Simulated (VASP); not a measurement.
# K (Fm-3m) in VASP: elastic constants with LDA

Aim: the elastic constants of K with LDA.

All numbers are computed with VASP 6.6.1; they aren't measurements. Logs are shortened: lines on timing, memory, paths and dates and some standing lists are left out, and cuts for length are marked.

## 1. The cell of the first run

The structure is cubic, space group Fm-3m (No. 225). Conventional cell: a = 4.822 Å, b = 4.822 Å, c = 4.822 Å, α = 90.00°, β = 90.00°, γ = 90.00°. K (site symmetry m-3m) has 12 K at 3.41 Å within 4.5 Å.

This isn't the form of K at room conditions, which is bcc.

## 2. Elastic constants, LDA

Contents of INCAR:

```
ALGO = Normal
EDIFF = 1E-8
ENCUT = 600
GGA = CA
IBRION = 6
ISIF = 3
ISMEAR = -1
LASPH = T
LCHARG = F
LREAL = F
LWAVE = F
NBANDS = 10
NELM = 80
NFREE = 2
NSW = 1
POTIM = 0.015
PREC = Accurate
SIGMA = 0.1
```

Contents of KPOINTS:

```
k-points
0
Gamma
  18 18 18
```

Contents of POSCAR:

```
K
1.0
    0.0000000000      2.4110169285      2.4110169285
    2.4110169285      0.0000000000      2.4110169285
    2.4110169285      2.4110169285      0.0000000000
K
1
Direct
    0.0000000000      0.0000000000      0.0000000000
```

Potentials or basis: VASP PAW LDA potentials, release 64 (K_sv).

Launch:

```bash
> cat potpaw_LDA.64/K_sv/POTCAR > POTCAR
> mpirun -np 1 vasp_std > vasp.out
```

OUTCAR:

```text
EDIFF = 1E-8
   ENCUT = 600
   GGA = CA
   IBRION = 6
   ISIF = 3
   ISMEAR = -1
   LASPH = T
   LREAL = F
   NELM = 80
   NFREE = 2
   NSW = 1
   POTIM = 0.015
   PREC = Accurate

 ion  position               nearest neighbor table
   1  0.000  0.000  0.000-

  LATTYP: Found a face centered cubic cell.
 ALAT       =     4.8220338570

  Lattice vectors:

 A1 = (   0.0000000000,   2.4110169285,   2.4110169285)
 A2 = (   2.4110169285,   0.0000000000,   2.4110169285)
 A3 = (   2.4110169285,   2.4110169285,   0.0000000000)

Analysis of symmetry for initial positions (statically):
=====================================================================
 Subroutine PRICEL returns:
 Original cell was already a primitive cell.

 Routine SETGRP: Setting up the symmetry group for a
 face centered cubic supercell.

 Subroutine GETGRP returns: Found 48 space group operations
 (whereof 48 operations were pure point group operations)
 out of a pool of 48 trial point group operations.

The static configuration has the point symmetry O_h .

Analysis of symmetry for dynamics (positions and initial velocities):
=====================================================================
 Subroutine PRICEL returns:
 Original cell was already a primitive cell.

 Routine SETGRP: Setting up the symmetry group for a
 face centered cubic supercell.

 Subroutine GETGRP returns: Found 48 space group operations
 (whereof 48 operations were pure point group operations)
 out of a pool of 48 trial point group operations.

The dynamic configuration has the point symmetry O_h .

 Subroutine INISYM returns: Found 48 space group operations
 (whereof 48 operations are pure point group operations),
 and found     1 'primitive' translations

----------------------------------------------------------------------------------------

                                     Primitive cell

  volume of cell :      28.0305

  direct lattice vectors                    reciprocal lattice vectors
     0.000000000  2.411016929  2.411016929    -0.207381373  0.207381373  0.207381373
     2.411016929  0.000000000  2.411016929     0.207381373 -0.207381373  0.207381373
     2.411016929  2.411016929  0.000000000     0.207381373  0.207381373 -0.207381373

  length of vectors
     3.409692839  3.409692839  3.409692839     0.359195074  0.359195074  0.359195074

  position of ions in fractional coordinates (direct lattice)
     0.000000000  0.000000000  0.000000000

  ion indices of the primitive-cell ions
   primitive index   ion index
                 1           1

----------------------------------------------------------------------------------------

 KPOINTS: k-points

Automatic generation of k-mesh.
 Grid dimensions read from file:
 generate k-points for:   18   18   18

 Generating k-lattice:

  Cartesian coordinates                     Fractional coordinates (reciprocal lattice)
    -0.011521187  0.011521187  0.011521187     0.055555556  0.000000000  0.000000000
     0.011521187 -0.011521187  0.011521187     0.000000000  0.055555556  0.000000000
     0.011521187  0.011521187 -0.011521187     0.000000000  0.000000000  0.055555556

  Length of vectors
     0.019955282  0.019955282  0.019955282

  Shift w.r.t. Gamma in fractional coordinates (k-lattice)
     0.000000000  0.000000000  0.000000000

 Subroutine IBZKPT returns following result:
 ===========================================

 Found    195 irreducible k-points:

 Following reciprocal coordinates:
            Coordinates               Weight
  0.000000  0.000000  0.000000      1.000000
  0.055556  0.000000  0.000000      8.000000
  0.111111  0.000000  0.000000      8.000000
  0.166667  0.000000  0.000000      8.000000
  0.222222  0.000000  0.000000      8.000000
  0.277778  0.000000  0.000000      8.000000
[... 16 lines left out ...]
 -0.277778  0.055556  0.000000     24.000000
 -0.222222  0.055556  0.000000     24.000000
 [... further k-points ...]
   k-points           NKPTS =    195   k-points in BZ     NKDIM =    195   number of bands    NBANDS=     10
   number of dos      NEDOS =    301   number of ions     NIONS =      1
   total plane-waves  NPLWV =  21952
   dimension x,y,z NGX =    28 NGY =   28 NGZ =   28
[... 22 lines left out ...]
   POTIM  = 0.0150    time-step for ionic-motion
   TEBEG  =    0.0;   TEEND  =   0.0 temperature during run
   PSTRESS=    0.0 pullay stress
   NELECT =       9.0000    total number of electrons
   NUPDOWN=      -1.0000    fix difference up-down
   EMIN   =  10.00;   EMAX   =-10.00  energy-range for DOS
   EFERMI =   0.00;   METHOD = LEGACY
   ISMEAR =    -1;   SIGMA  =   0.10  broadening in eV -4-tet -1-fermi 0-gaus
   EFERMI_NEDOS =   21; number of points for ismear=-14 and -15
   IALGO  =     38    algorithm
   IMIX   =      4    mixing-type and parameters
     AMIX     =   0.40;   BMIX     =  1.00
     AMIX_MAG =   1.60;   BMIX_MAG =  1.00
  volume/ion in A,a.u.               =      28.03       189.16
  Fermi-wavevector in a.u.,A,eV,Ry     =   1.121017  2.118414 17.098148  1.256678
  Thomas-Fermi vector in A             =   2.257667
   LORBIT       =      0    0 simple, 1 ext, 2 COOP (PROOUT), +10 PAW based schemes
   GGA     = CA    functional components
   LHFCALC =     F    Hartree Fock is set to
   AEXX    =    0.0000 exact exchange contribution
   IVDW    =     0    specifies the selected vdW correction
   LEPSILON=     F    determine dielectric tensor
   LRPA    =     F    only Hartree local field effects (RPA)
 finite differences with symmetry
 non-spin polarized calculation
  energy-cutoff  :      600.00
  volume of cell :       28.03
 maximum number of plane-waves:       960
   NGX = 13   NGY = 13   NGZ = 13

--------------------------------------- Ionic step        1  -------------------------------------------

 number of electron       9.0000001 magnetization

 Free energy of the ion-electron system (eV)
  ---------------------------------------------------
  ext. energy  EPLUGINS =         0.00000000
  ---------------------------------------------------
  free energy    TOTEN  =        -0.21634503 eV

  energy without entropy =       -0.18530653  energy(sigma->0) =       -0.20082578

------------------------ aborting loop because EDIFF is reached ----------------------------------------

  FORCE on cell =-STRESS in cart. coord.  units (eV):
  Direction    XX          YY          ZZ          XY          YZ          ZX
  --------------------------------------------------------------------------------------
  -------------------------------------------------------------------------------------
  Total        2.6274641      2.6274641      2.6274641      0.0000000      0.0000000     -0.0000000
  in kB      150.1815573    150.1815573    150.1815573      0.0000000      0.0000000     -0.0000000
  external PRESSURE =     150.1815573 kB  Pullay stress =       0.0000000 kB
[... 86 lines left out ...]
  FREE ENERGIE OF THE ION-ELECTRON SYSTEM (eV)
  ---------------------------------------------------
  free  energy   TOTEN  =        -0.1760921941 eV

  energy  without entropy=       -0.1452146324  energy(sigma->0) =       -0.16065341

[... ionic steps 4 to 12 ...]

--------------------------------------- Ionic step       13  -------------------------------------------

 number of electron       9.0000000 magnetization

------------------------ aborting loop because EDIFF is reached ----------------------------------------
[... 65 lines left out ...]
--------------------------------------- Ionic step       15  -------------------------------------------

 number of electron       9.0000000 magnetization

 Free energy of the ion-electron system (eV)
  ---------------------------------------------------
  ext. energy  EPLUGINS =         0.00000000
  ---------------------------------------------------
  free energy    TOTEN  =        -0.21634470 eV

  energy without entropy =       -0.18530618  energy(sigma->0) =       -0.20082544

 E-fermi :   3.1658     XC(G=0):  -9.0135

 val. band max:        3.1627515478   @ k =   0.4444   0.2222   0.0000
 cond. band min:       3.1799524749   @ k =  -0.4444   0.3889   0.0000
 fundamental gap:      0.0172009271
 Fermi energy:         3.1658146236

 k-point     1 :       0.0000    0.0000    0.0000
  band No.  band energies     occupation
      1     -28.9721      2.00000
      2     -12.0556      2.00000
      3     -12.0556      2.00000
      4     -12.0556      2.00000
      5      -0.2727      2.00000
      6       7.6118      0.00000
      7       7.6118      0.00000
      8       7.6118      0.00000
      9      10.0379      0.00000
     10      10.0379      0.00000
[... 287 lines left out ...]
 k-point    24 :      -0.2222    0.0556    0.0000
  band No.  band energies     occupation
      1     -28.8636      2.00000
      2     -12.7071      2.00000
      3     -12.1685      2.00000
      4     -12.1114      2.00000
      5       1.2946      2.00000
      6       6.0862      0.00000
      7       7.7250      0.00000
      8       7.9431      0.00000
      9       9.4643      0.00000
     10      10.2612      0.00000

 [... further k-points ...]

------------------------ aborting loop because EDIFF is reached ----------------------------------------

  FORCE on cell =-STRESS in cart. coord.  units (eV):
  Direction    XX          YY          ZZ          XY          YZ          ZX
  --------------------------------------------------------------------------------------
  -------------------------------------------------------------------------------------
  Total        2.6279381      2.6279381      2.6279381     -0.0000000      0.0000000      0.0000000
  in kB      150.2086508    150.2086508    150.2086508     -0.0000000      0.0000000      0.0000000
  external PRESSURE =     150.2086508 kB  Pullay stress =       0.0000000 kB
[... 16 lines left out ...]
  FREE ENERGIE OF THE ION-ELECTRON SYSTEM (eV)
  ---------------------------------------------------
  free  energy   TOTEN  =        -0.2163446987 eV

  energy  without entropy=       -0.1853061779  energy(sigma->0) =       -0.20082544

 INTERNAL STRAIN TENSORS FROM STRAINED CELLS
 ============================================

 INTERNAL STRAIN TENSOR FOR ION    1 for displacements in x,y,z  (eV/Angst):
          X           Y           Z          XY          YZ          ZX
  --------------------------------------------------------------------------------
  x     0.00000    -0.00000     0.00000     0.00000     0.00000    -0.00000
  y     0.00000     0.00000     0.00000     0.00000    -0.00000     0.00000
  z    -0.00000     0.00000     0.00000     0.00000     0.00000     0.00000

 INTERNAL STRAIN TENSORS FROM DISPLACED ATOMS
 ============================================

 INTERNAL STRAIN TENSOR FOR ION    1 for displacements in x,y,z  (eV/Angst):
          X           Y           Z          XY          YZ          ZX
  --------------------------------------------------------------------------------
  x     0.00000     0.00000     0.00000     0.00000     0.00000     0.00000
  y     0.00000     0.00000     0.00000     0.00000     0.00000     0.00000
  z     0.00000     0.00000     0.00000     0.00000     0.00000     0.00000

 Eigenvectors and eigenvalues of the dynamical matrix
 ----------------------------------------------------

   1 f/i=    0.000000 THz     0.000000 2PiTHz    0.000000 cm-1     0.000000 meV
             X         Y         Z           dx          dy          dz
      0.000000  0.000000  0.000000     0.640768    0.299025   -0.707107

   2 f/i=    0.000000 THz     0.000000 2PiTHz    0.000000 cm-1     0.000000 meV
             X         Y         Z           dx          dy          dz
      0.000000  0.000000  0.000000     0.422885   -0.906183    0.000000

   3 f/i=    0.000000 THz     0.000000 2PiTHz    0.000000 cm-1     0.000000 meV
             X         Y         Z           dx          dy          dz
      0.000000  0.000000  0.000000     0.640768    0.299025    0.707107

--------------------------------------------------------------------------------------------------------

 ELASTIC MODULI CONTR FROM IONIC RELAXATION (kBar)
 Direction    XX          YY          ZZ          XY          YZ          ZX
 --------------------------------------------------------------------------------
 XX           0.0000      0.0000      0.0000      0.0000      0.0000      0.0000
 YY           0.0000      0.0000      0.0000      0.0000      0.0000      0.0000
 ZZ           0.0000      0.0000      0.0000      0.0000      0.0000      0.0000
 XY           0.0000      0.0000      0.0000      0.0000      0.0000      0.0000
 YZ           0.0000      0.0000      0.0000      0.0000      0.0000      0.0000
 ZX           0.0000      0.0000      0.0000      0.0000      0.0000      0.0000
 --------------------------------------------------------------------------------

 TOTAL ELASTIC MODULI (kBar)
 Direction    XX          YY          ZZ          XY          YZ          ZX
 --------------------------------------------------------------------------------
 XX         263.6921    202.3381    202.3381      0.0000     -0.0000     -0.0000
 YY         202.3381    263.6921    202.3381      0.0000      0.0000      0.0000
 ZZ         202.3381    202.3381    263.6921     -0.0000      0.0000      0.0000
 XY           0.0000      0.0000     -0.0000     92.2039     -0.0000      0.0000
 YZ          -0.0000      0.0000      0.0000     -0.0000     92.2039      0.0000
 ZX          -0.0000      0.0000      0.0000      0.0000      0.0000     92.2039
 --------------------------------------------------------------------------------
```

Run time: 17 min. Hardware: 1 thread of Intel Xeon 6975P-C (Granite Rapids), shared host; peak memory 0.87 GiB.

Results:

```
Elastic constants C11, C12, C44 : 41, 35, 9 GPa
Voigt bulk modulus              : 37 GPa
```

Elastic tensor in Voigt notation (GPa, in the Cartesian axes of the cell as first typed):
```
41 35 35  0  0  0
35 41 35  0  0  0
35 35 41  0  0  0
 0  0  0  9  0  0
 0  0  0  0  9  0
 0  0  0  0  0  9
```

Clamped-ion elastic tensor (GPa):
```
41 35 35  0  0  0
35 41 35  0  0  0
35 35 41  0  0  0
 0  0  0  9  0  0
 0  0  0  0  9  0
 0  0  0  0  0  9
```

On the elastic constants: the cell is under a pressure of 15.0 GPa, the mean of the first three numbers on OUTCAR's first "in kB" line. By the convention of its IBRION = 6 tables, VASP leaves the pressure out of the nine constants of the upper-left block (C11, C12, …, C33). The slopes of stress against strain, which give the moduli and decide stability, include it. So 15.0 GPa was added to those nine, and the others, such as C44, are unchanged. That makes C11 41 GPa in place of 26, and the Voigt bulk modulus 37 GPa in place of 22. The table in the OUTCAR excerpt is as VASP printed it.

Caveat: the cell is under stress, which shifts elastic constants.
